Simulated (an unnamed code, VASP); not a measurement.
**Li: VASP beside the unnamed code**

The input POSCAR:

```
Li
1.0
    0.0000000000      2.2680600000      2.2020000000
    2.2680600000      0.0000000000      2.2020000000
    2.2680600000      2.2680600000      0.0000000000
Li
1
Direct
    0.0000000000      0.0000000000      0.0000000000
```

The input INCAR.step1:

```
SYSTEM = Li
PREC = Accurate
ENCUT = 830
ISMEAR = 0
SIGMA = 0.15
LREAL = .False.
LASPH = .True.
NELM = 120
NBANDS = 8
GGA = PE
ALGO = Normal
EDIFF = 1E-5
LWAVE = .True.
LCHARG = .False.
GGA_COMPAT = .False.
```

INCAR.step2

```
SYSTEM = Li
PREC = Accurate
ENCUT = 830
EDIFF = 1E-6
ISMEAR = 0
SIGMA = 0.15
LREAL = .False.
LASPH = .True.
NELM = 120
ALGO = Normal
ISIF = 2
LWAVE = .False.
LCHARG = .False.
METAGGA = R2SCAN
LMIXTAU = .True.
NBANDS = 8
ISTART = 1
GGA_COMPAT = .False.
```

KPOINTS

```
Automatic mesh
0
Gamma
  18 18 18
  0 0 0
```

Input for the unnamed code:

```yaml
crystal:
  lattice:
    - [0.0, 2.26806, 2.202]
    - [2.26806, 0.0, 2.202]
    - [2.26806, 2.26806, 0.0]
  atoms:
    - { symbol: Li, position: [0.0, 0.0, 0.0] }
basis:
  ecutwfc: 500
kpoints:
  mp_grid: { grid: [18, 18, 18] }
hamiltonian:
  xc: r2scan
scf:
  occupations: { method: gaussian, width: 0.15 }
output:
  forces: true
  stress: true
  eigenvalues: true
```

Change from the starting cell: strain +0.030 along x and y, +0.000 along z, atoms carried along.

Alike in both runs: task single point; functional r2SCAN; k mesh 18 × 18 × 18; occupations gaussian, width 0.15 eV; no spin polarisation.

```csv
,VASP,unnamed code
version,VASP 6.6.1,unnamed code
potentials or method,"VASP PAW PBE potentials, release 64 (Li_sv)","scalar-relativistic, plane waves, PAW"
plane-wave cutoff (eV),830,500
valence electrons in the cell,3,3
```

The unnamed code gave:

| Item | Value |
| --- | --- |
| gap on the k mesh at the Fermi level (eV) | none |
| pressure (GPa) | -0.9 |
| traceless stress, the component that is largest in VASP (GPa) | 0.09 |

Task: Estimate VASP's values.

Result: gap on the k mesh at the Fermi level (eV): none; pressure (GPa): -1.0; traceless stress, the component that is largest in VASP (GPa): 0.15.

VASP's potentials were made for PBE, not for r2SCAN. A gap of «none» marks a metal or a gap that the smearing closes. With one functional, cell and mesh, what is left measures potentials, basis and numerics.

Time and hardware:

- unnamed code: 8 s of wall time on 1 thread of an Arm Neoverse V1, started by `dft run input.yaml --threads 1 --pin off --max-ram 2560MiB --backend cpu --events-out ev --progress --plain --runs-dir out`.

Each run was timed once on a shared host, so it is rough. A run may also have computed things that aren't shown. The unnamed code was a development build. These times show the scale of the cost.
